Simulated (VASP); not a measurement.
# LuHgO (P4/nmm) in VASP: single point with r2SCAN

Aim: the single point of LuHgO with r2SCAN.

All numbers are computed with VASP 6.6.1; they aren't measurements. Logs are shortened: lines on timing, memory, paths and dates and some standing lists are left out, and cuts for length are marked.

## 1. The cell of the first run

It takes space group P4/nmm (No. 129, tetragonal). The conventional cell has a = 3.793 Å, b = 3.793 Å, c = 7.696 Å, α = 90.00°, β = 90.00°, γ = 90.00°. Lu (site symmetry 4mm) has 4 O at 2.18 Å within 2.9 Å. Within 4.2 Å of Hg (site symmetry 4mm) lie 8 Hg at 3.09 to 3.79 Å and 6 Lu at 3.35 to 4.15 Å and 4 O at 3.62 Å. Within 2.9 Å of O (site symmetry -4m2) lie 4 Lu at 2.18 Å and 4 O at 2.68 Å.

## 2. Single point, r2SCAN

The input, POSCAR:

```
LuHgO
1.0
    3.7930351229      0.0000000000      0.0000000000
    0.0000000000      3.7930351229      0.0000000000
    0.0000000000      0.0000000000      7.6959294820
Lu Hg O
2 2 2
Direct
    0.7500000000      0.7500000000      0.3609474990
    0.2500000000      0.2500000000      0.6390525010
    0.2500000000      0.2500000000      0.0999096853
    0.7500000000      0.7500000000      0.9000903147
    0.7500000000      0.2500000000      0.5000000000
    0.2500000000      0.7500000000      0.5000000000
```

The input, INCAR.step1:

```
SYSTEM = LuHgO
PREC = Accurate ; ENCUT = 520
ISMEAR = -1 ; SIGMA = 0.1
LREAL = .FALSE. ; LASPH = .TRUE.
NELM = 100 ; NBANDS = 52
GGA = PE ; ALGO = Normal
EDIFF = 1E-4 ; LWAVE = .TRUE.
LCHARG = .FALSE.
```

The input, INCAR.step2:

```
SYSTEM = LuHgO
PREC = Accurate ; ENCUT = 520
EDIFF = 1E-6 ; ISMEAR = -1
SIGMA = 0.1 ; LREAL = .FALSE.
LASPH = .TRUE. ; NELM = 100
ALGO = Normal ; ISIF = 2
LWAVE = .FALSE. ; LCHARG = .FALSE.
METAGGA = R2SCAN ; LMIXTAU = .TRUE.
NBANDS = 52 ; ISTART = 1
```

The input, KPOINTS:

```
regular mesh
0
G
  9 9 4
  0 0 0
```

Potentials or basis: VASP PAW PBE potentials, release 64 (Lu, Hg, O).

Run with:

```console
> cat potpaw_PBE.64/Lu/POTCAR potpaw_PBE.64/Hg/POTCAR potpaw_PBE.64/O/POTCAR > POTCAR
> cp INCAR.step1 INCAR
> mpirun -np 1 vasp_std > vasp.out
> cp INCAR.step2 INCAR
> mpirun -np 1 vasp_std > vasp.out
```

OUTCAR:

```text
SYSTEM = LuHgO
   PREC = Accurate
   ENCUT = 520
   EDIFF = 1E-6
   ISMEAR = -1
   LREAL = .FALSE.
   LASPH = .TRUE.
   NELM = 100
   ISIF = 2
   METAGGA = R2SCAN
   ISTART = 1

 ion  position               nearest neighbor table
   1  0.750  0.750  0.361-   5 2.18   6 2.18   5 2.18   6 2.18   3 3.35   3 3.35   3 3.35   3 3.35
                             2 3.43   2 3.43   2 3.43   2 3.43   4 3.55
   2  0.250  0.250  0.639-   5 2.18   6 2.18   6 2.18   5 2.18   4 3.35   4 3.35   4 3.35   4 3.35
                             1 3.43   1 3.43   1 3.43   1 3.43   3 3.55
   3  0.250  0.250  0.100-   4 3.09   4 3.09   4 3.09   4 3.09   1 3.35   1 3.35   1 3.35   1 3.35
                             2 3.55
   4  0.750  0.750  0.900-   3 3.09   3 3.09   3 3.09   3 3.09   2 3.35   2 3.35   2 3.35   2 3.35
                             1 3.55
   5  0.750  0.250  0.500-   1 2.18   2 2.18   1 2.18   2 2.18
   6  0.250  0.750  0.500-   1 2.18   2 2.18   2 2.18   1 2.18

  LATTYP: Found a simple tetragonal cell.
 ALAT       =     3.7930351229
 C/A-ratio  =     2.0289634113

  Lattice vectors:

 A1 = (   3.7930351229,   0.0000000000,   0.0000000000)
 A2 = (   0.0000000000,   3.7930351229,   0.0000000000)
 A3 = (   0.0000000000,   0.0000000000,   7.6959294820)

Analysis of symmetry for initial positions (statically):
=====================================================================
 Subroutine PRICEL returns:
 Original cell was already a primitive cell.

 Routine SETGRP: Setting up the symmetry group for a
 simple tetragonal supercell.

 Subroutine GETGRP returns: Found 16 space group operations
 (whereof  4 operations were pure point group operations)
 out of a pool of 16 trial point group operations.

The static configuration has the point symmetry C_2h.
 The point group associated with its full space group is D_4h.

Analysis of symmetry for dynamics (positions and initial velocities):
=====================================================================
 Subroutine PRICEL returns:
 Original cell was already a primitive cell.

 Routine SETGRP: Setting up the symmetry group for a
 simple tetragonal supercell.

 Subroutine GETGRP returns: Found 16 space group operations
 (whereof  4 operations were pure point group operations)
 out of a pool of 16 trial point group operations.

The dynamic configuration has the point symmetry C_2h.
 The point group associated with its full space group is D_4h.

 Subroutine INISYM returns: Found 16 space group operations
 (whereof  4 operations are pure point group operations),
 and found     1 'primitive' translations

----------------------------------------------------------------------------------------

                                     Primitive cell

  volume of cell :     110.7222

  direct lattice vectors                    reciprocal lattice vectors
     3.793035123  0.000000000  0.000000000     0.263641113  0.000000000  0.000000000
     0.000000000  3.793035123  0.000000000     0.000000000  0.263641113  0.000000000
     0.000000000  0.000000000  7.695929482     0.000000000  0.000000000  0.129938821

  length of vectors
     3.793035123  3.793035123  7.695929482     0.263641113  0.263641113  0.129938821

  position of ions in fractional coordinates (direct lattice)
     0.750000000  0.750000000  0.360947499
     0.250000000  0.250000000  0.639052501
     0.250000000  0.250000000  0.099909685
     0.750000000  0.750000000  0.900090315
     0.750000000  0.250000000  0.500000000
     0.250000000  0.750000000  0.500000000

  ion indices of the primitive-cell ions
   primitive index   ion index
                 1           1
                 2           2
                 3           3
                 4           4
                 5           5
                 6           6

----------------------------------------------------------------------------------------

 KPOINTS: regular mesh

Automatic generation of k-mesh.
 Grid dimensions read from file:
 generate k-points for:    9    9    4

 Generating k-lattice:

  Cartesian coordinates                     Fractional coordinates (reciprocal lattice)
     0.029293457  0.000000000  0.000000000     0.111111111  0.000000000  0.000000000
     0.000000000  0.029293457  0.000000000     0.000000000  0.111111111  0.000000000
     0.000000000  0.000000000  0.032484705     0.000000000  0.000000000  0.250000000

  Length of vectors
     0.029293457  0.029293457  0.032484705

  Shift w.r.t. Gamma in fractional coordinates (k-lattice)
     0.000000000  0.000000000  0.000000000

 Subroutine IBZKPT returns following result:
 ===========================================

 Found     45 irreducible k-points:

 Following reciprocal coordinates:
            Coordinates               Weight
  0.000000  0.000000  0.000000      1.000000
  0.111111  0.000000  0.000000      4.000000
  0.222222  0.000000  0.000000      4.000000
  0.333333  0.000000  0.000000      4.000000
  0.444444  0.000000  0.000000      4.000000
  0.111111  0.111111  0.000000      4.000000
[... 16 lines left out ...]
  0.333333  0.111111  0.250000     16.000000
  0.444444  0.111111  0.250000     16.000000
 [... further k-points ...]
   k-points           NKPTS =     45   k-points in BZ     NKDIM =     45   number of bands    NBANDS=     52
   number of dos      NEDOS =    301   number of ions     NIONS =      6
   total plane-waves  NPLWV =  47040
   dimension x,y,z NGX =    28 NGY =   28 NGZ =   60
   dimension x,y,z NGXF=    56 NGYF=   56 NGZF=  120
   ions per type =               2   2   2
   NGX,Y,Z   is equivalent  to a cutoff of  12.27, 12.27, 12.96 a.u.
   NGXF,Y,Z  is equivalent  to a cutoff of  24.54, 24.54, 25.92 a.u.
 SYSTEM =  LuHgO
   PREC   = accura    normal or accurate (medium, high low for compatibility)
   ISTART =      1    job   : 0-new  1-cont  2-samecut
   ICHARG =      0    charge: 1-file 2-atom 10-const
   ISPIN  =      1    spin polarized calculation?
   LNONCOLLINEAR =      F non collinear calculations
   LSORBIT =      F    spin-orbit coupling
   LASPH  =      T    aspherical Exc in radial PAW
   ENCUT  =  520.0 eV  38.22 Ry    6.18 a.u.   7.05  7.05 14.31*2*pi/ulx,y,z
   NELM   =    100;   NELMIN=  2; NELMDL=  0     # of ELM steps
   EDIFF  = 0.1E-05   stopping-criterion for ELM
   LREAL  =      F    real-space projection
   EDIFFG = 0.1E-04   stopping-criterion for IOM
   NSW    =      0    number of steps for IOM
   IBRION =     -1    ionic relax: 0-MD 1-quasi-New 2-CG
   NFREE  =      0    steps in history (QN), initial steepest desc. (CG)
   ISIF   =      2    stress and relaxation
   ISYM   =      2    0-nonsym 1-usesym 2-fastsym
   POTIM  = 0.5000    time-step for ionic-motion
   TEBEG  =    0.0;   TEEND  =   0.0 temperature during run
   PSTRESS=    0.0 pullay stress
   NELECT =      86.0000    total number of electrons
   NUPDOWN=      -1.0000    fix difference up-down
   EMIN   =  10.00;   EMAX   =-10.00  energy-range for DOS
   EFERMI =   0.00;   METHOD = LEGACY
   ISMEAR =    -1;   SIGMA  =   0.10  broadening in eV -4-tet -1-fermi 0-gaus
   EFERMI_NEDOS =   21; number of points for ismear=-14 and -15
   IALGO  =     38    algorithm
   IMIX   =      4    mixing-type and parameters
     AMIX     =   0.40;   BMIX     =  1.00
     AMIX_MAG =   1.60;   BMIX_MAG =  1.00
  volume/ion in A,a.u.               =      18.45       124.53
  Fermi-wavevector in a.u.,A,eV,Ry     =   1.504860  2.843773 30.811795  2.264603
  Thomas-Fermi vector in A             =   2.615784
   LORBIT       =      0    0 simple, 1 ext, 2 COOP (PROOUT), +10 PAW based schemes
   METAGGA = R2SCAN    functional components
   LHFCALC =     F    Hartree Fock is set to
   AEXX    =    0.0000 exact exchange contribution
   IVDW    =     0    specifies the selected vdW correction
   LEPSILON=     F    determine dielectric tensor
   LRPA    =     F    only Hartree local field effects (RPA)
 non-spin polarized calculation
  energy-cutoff  :      520.00
  volume of cell :      110.72
 maximum number of plane-waves:      3004
   NGX = 15   NGY = 15   NGZ = 29

 number of electron      86.0000028 magnetization

 Free energy of the ion-electron system (eV)
  ---------------------------------------------------
  ext. energy  EPLUGINS =         0.00000000
  ---------------------------------------------------
  free energy    TOTEN  =      -200.55598535 eV

  energy without entropy =     -200.50505631  energy(sigma->0) =     -200.53052083

 E-fermi :   3.4332     XC(G=0): -11.9247

 val. band max:        3.4256074268   @ k =   0.2222   0.0000   0.0000
 cond. band min:       3.4490374499   @ k =   0.4444   0.3333   0.0000
 fundamental gap:      0.0234300231
 Fermi energy:         3.4331638674

 k-point     1 :       0.0000    0.0000    0.0000
  band No.  band energies     occupation
      1     -54.6447      2.00000
      2     -54.6148      2.00000
      3     -25.1740      2.00000
      4     -24.7732      2.00000
      5     -24.7732      2.00000
      6     -24.6702      2.00000
[... 44 lines left out ...]
     51       8.7774      0.00000
     52       8.8219      0.00000

 k-point     2 :       0.1111    0.0000    0.0000
  band No.  band energies     occupation
      1     -54.6433      2.00000
      2     -54.6152      2.00000
      3     -25.1778      2.00000
      4     -24.8240      2.00000
      5     -24.7663      2.00000
      6     -24.6598      2.00000
[... 44 lines left out ...]
     51       8.8627      0.00000
     52       8.8835      0.00000

 k-point     3 :       0.2222    0.0000    0.0000
  band No.  band energies     occupation
      1     -54.6395      2.00000
      2     -54.6166      2.00000
      3     -25.1899      2.00000
      4     -24.9354      2.00000
      5     -24.7470      2.00000
      6     -24.6521      2.00000
[... 44 lines left out ...]
     51       9.0830      0.00000
     52       9.0916      0.00000
[... 1046 lines left out ...]
 k-point    23 :       0.3333    0.1111    0.2500
  band No.  band energies     occupation
      1     -54.6333      2.00000
      2     -54.6192      2.00000
      3     -25.2090      2.00000
      4     -25.0645      2.00000
      5     -24.7591      2.00000
      6     -24.6858      2.00000
[... 44 lines left out ...]
     51       9.0699      0.00000
     52       9.5417      0.00000

 k-point    24 :       0.4444    0.1111    0.2500
  band No.  band energies     occupation
      1     -54.6278      2.00000
      2     -54.6229      2.00000
      3     -25.2056      2.00000
      4     -25.1592      2.00000
      5     -24.7283      2.00000
      6     -24.7044      2.00000
[... 44 lines left out ...]
     51       9.4184      0.00000
     52       9.6339      0.00000

 [... further k-points ...]

------------------------ aborting loop because EDIFF is reached ----------------------------------------

  FORCE on cell =-STRESS in cart. coord.  units (eV):
  Direction    XX          YY          ZZ          XY          YZ          ZX
  --------------------------------------------------------------------------------------
  -------------------------------------------------------------------------------------
  Total        0.8888872      0.8888872      0.5549349      0.0000000     -0.0000000      0.0000000
  in kB       12.8624119     12.8624119      8.0300421      0.0000000     -0.0000000      0.0000000
  external PRESSURE =      11.2516220 kB  Pullay stress =       0.0000000 kB

 VOLUME and BASIS-vectors are now :
 -----------------------------------------------------------------------------
  energy-cutoff  :      520.00
  volume of cell :      110.72
      direct lattice vectors                 reciprocal lattice vectors
     3.793035123  0.000000000  0.000000000     0.263641113  0.000000000  0.000000000
     0.000000000  3.793035123  0.000000000     0.000000000  0.263641113  0.000000000
     0.000000000  0.000000000  7.695929482     0.000000000  0.000000000  0.129938821

 POSITION                                       TOTAL-FORCE (eV/Angst)
 -----------------------------------------------------------------------------------
      2.84478      2.84478      2.77783         0.000000      0.000000     -0.203975
      0.94826      0.94826      4.91810        -0.000000      0.000000      0.203975
      0.94826      0.94826      0.76890        -0.000000     -0.000000      0.023793
      2.84478      2.84478      6.92703         0.000000     -0.000000     -0.023793
      2.84478      0.94826      3.84796         0.000000     -0.000000      0.000000
      0.94826      2.84478      3.84796        -0.000000     -0.000000      0.000000
 -----------------------------------------------------------------------------------
    total drift:                                0.000000      0.000000      0.000000

  FREE ENERGIE OF THE ION-ELECTRON SYSTEM (eV)
  ---------------------------------------------------
  free  energy   TOTEN  =      -200.5559853516 eV

  energy  without entropy=     -200.5050563116  energy(sigma->0) =     -200.53052083
```

It took 14 min on 1 thread of Intel Xeon Platinum 8259CL at 2.50GHz (Skylake/Cascade Lake), shared host; peak memory 0.38 GiB.

Results:

```yaml
Free_energy: -200.5560 eV
Pressure: 1.1 GPa
Largest_force: 0.204 eV/Å
Band_gap_on_the_k_mesh: zero (bands 43 and 44 overlap by 3.19 eV)
```

Forces in eV/Å, atoms in the order of the input:
```
Lu   0.000  0.000 -0.204
Lu   0.000  0.000  0.204
Hg   0.000  0.000  0.024
Hg   0.000  0.000 -0.024
O    0.000  0.000  0.000
O    0.000  0.000  0.000
```

Caveat: the PAW data sets were made with another functional, which shifts forces and pressure a little; spin-orbit coupling is left out, which moves the levels of the heavy elements.

The gap in the log of VASP goes by the Fermi energy; the results here count the filled bands.